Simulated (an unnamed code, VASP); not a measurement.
## PbSeS: VASP beside the unnamed code

```
CELL_PARAMETERS angstrom
3.80243 0.00000 0.00000
-1.90122 3.29301 0.00000
0.00000 0.00000 30.60343
ATOMIC_POSITIONS crystal
Pb 0.33333 0.66667 0.29637
S 0.66667 0.33333 0.34949
Se 0.66667 0.33333 0.23639
```

Alike in both runs: task single point; functional PBE; k mesh 12 × 12 × 1; occupations fermi-dirac, width 0.02 eV; no spin polarisation.

|  | VASP | unnamed code |
| --- | --- | --- |
| version | VASP 6.6.1 | unnamed code |
| potentials or method | VASP PAW PBE potentials, release 64 (Pb_d, S, Se) | plane waves, PAW |
| plane-wave cutoff (eV) | 520 | 420 |
| valence electrons in the cell | 26 | 36 |

|  | VASP | unnamed code | unnamed code less VASP |
| --- | --- | --- | --- |
| rms of the force components (eV/Å) | 0.144 | 0.139 | -0.0052 |

Atom by atom the forces differ by 0.008 eV/Å (rms over components). VASP's potentials hold 26 valence electrons a cell and the unnamed code's 36, so a difference there can come from the potentials and not from the codes.

Neither program's run includes spin-orbit coupling.

How long it took:

|  | VASP | unnamed code |
| --- | --- | --- |
| wall time | not given | 12 s |
| run on | 1 core | 2 threads |
| processor | Intel Xeon Platinum 8488C (Sapphire Rapids) | Arm Neoverse V1 |
| launch command | `mpirun -np 1 vasp_std > vasp.out` | `dft run input.yaml --threads 2 --pin off --max-ram 2764MiB --backend cpu --events-out ev --progress --plain --runs-dir out` |

Each run was timed once on a shared host, so it is rough. A time includes anything else that the run computed. The unnamed code was a development build. These times show the scale of the cost.
